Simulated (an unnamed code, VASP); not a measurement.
# NbC2 in VASP and in the unnamed code

```
CELL_PARAMETERS angstrom
3.22466 -0.00035 0.00683
1.50357 3.83805 0.00527
0.31776 1.99204 10.34220
ATOMIC_POSITIONS crystal
Nb 0.77726 0.41832 0.14620
Nb 0.52652 0.08727 0.63423
Nb 0.47348 0.91273 0.36577
Nb 0.22274 0.58168 0.85380
C 0.79844 0.31326 0.36548
C 0.52758 0.99589 0.82842
C 0.42025 0.14151 0.03891
C 0.05248 0.65150 0.51201
C 0.94752 0.34850 0.48799
C 0.57975 0.85849 0.96109
C 0.47242 0.00411 0.17158
C 0.20156 0.68674 0.63452
```

Change from the starting cell: the structure that the rattled cell fell into.

Alike in both runs: functional PBE; k mesh 12 × 10 × 4; occupations gaussian, width 0.1 eV; no spin polarisation.

The unnamed code relaxed the structure, and its values are those at the end. VASP's run is a single point on that final structure, the one shown.

|  | VASP | unnamed code |
| --- | --- | --- |
| version | VASP 6.6.1 | unnamed code |
| potentials or method | VASP PAW PBE potentials, release 64 (Nb_sv, C) | scalar-relativistic, plane waves, PAW |
| plane-wave cutoff (eV) | 520 | 420 |
| valence electrons in the cell | 84 | 84 |

The unnamed code gave:

```
gap on the k mesh at the Fermi level (eV) : none
pressure (GPa)                            : 0.0
rms of the force components (eV/Å)        : 0.003
```

Problem. Estimate VASP's values.

Solution. gap on the k mesh at the Fermi level (eV): none; pressure (GPa): -0.1; rms of the force components (eV/Å): 0.030.

A gap of «none» marks a metal or a gap that the smearing closes.

Cost of the runs:

|  | VASP | unnamed code |
| --- | --- | --- |
| wall time | not given | 226 s |
| run on | 4 cores (one MPI rank each) | 1 thread |
| processor | virtual AMD Turin | AMD EPYC 9R45 (Zen 5) |
| launch command | `mpirun -np 4 vasp_std > vasp.out` | `dft run input.yaml --threads 1 --pin off --max-ram 2560MiB --backend cpu --events-out ev --progress --plain --runs-dir out` |

Each time is that of a single run on a host shared with other jobs, which can slow it. The unnamed code's time covers its whole relaxation, of 6 steps. The unnamed code was a development build.
